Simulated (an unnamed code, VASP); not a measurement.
Hf3AlN4: VASP beside the unnamed code

```
CELL_PARAMETERS angstrom
3.44534 0.00000 0.00000
0.00000 3.44534 0.00000
0.00000 0.00000 9.74488
ATOMIC_POSITIONS crystal
Hf 0.50000 0.50000 0.25000
Hf 0.00000 0.00000 0.50000
Hf 0.50000 0.50000 0.75000
Al 0.00000 0.00000 0.00000
N 0.00000 0.00000 0.25000
N 0.50000 0.50000 0.50000
N 0.00000 0.00000 0.75000
N 0.50000 0.50000 0.00000
```

Alike in both runs: task relaxation of cell and atoms; functional PBE; k mesh 6 × 6 × 2; occupations gaussian, width 0.1 eV; no spin polarisation.

|  | VASP | unnamed code |
| --- | --- | --- |
| version | VASP 6.6.1 | unnamed code |
| potentials or method | VASP PAW PBE potentials, release 64 (Hf_pv, Al, N) | scalar-relativistic, plane waves, PAW |
| plane-wave cutoff (eV) | 600 | 420 |
| valence electrons in the cell | 53 | 101 |

|  | VASP | unnamed code | unnamed code less VASP |
| --- | --- | --- | --- |
| gap on the k mesh at the Fermi level, each at its own relaxed structure (eV) | none | none | - |
| relaxed volume (Å³/atom) | 11.06 | 11.15 | +0.090 |
| relaxed length of the cell vector where the two differ most in proportion (Å) | 8.858 | 8.888 | +0.0309 |

A gap of «none» marks a metal or a gap that the smearing closes. VASP's potentials hold 53 valence electrons a cell and the unnamed code's 101, so a difference there can come from the potentials and not from the codes.

Neither program's run includes spin-orbit coupling. Noted on VASP's run: the volume moved by over 15 %.

Run times:

- unnamed code: 181 s of wall time on 1 thread of an Intel Xeon at 2.5 GHz (Skylake/Cascade Lake), started by `dft run input.yaml --threads 1 --pin off --max-ram 2560MiB --backend cpu --events-out ev --progress --plain --runs-dir out`.

Each time is that of a single run on a shared host, so it is rough. The unnamed code's time covers its whole relaxation, of 10 steps. The unnamed code was a development build.
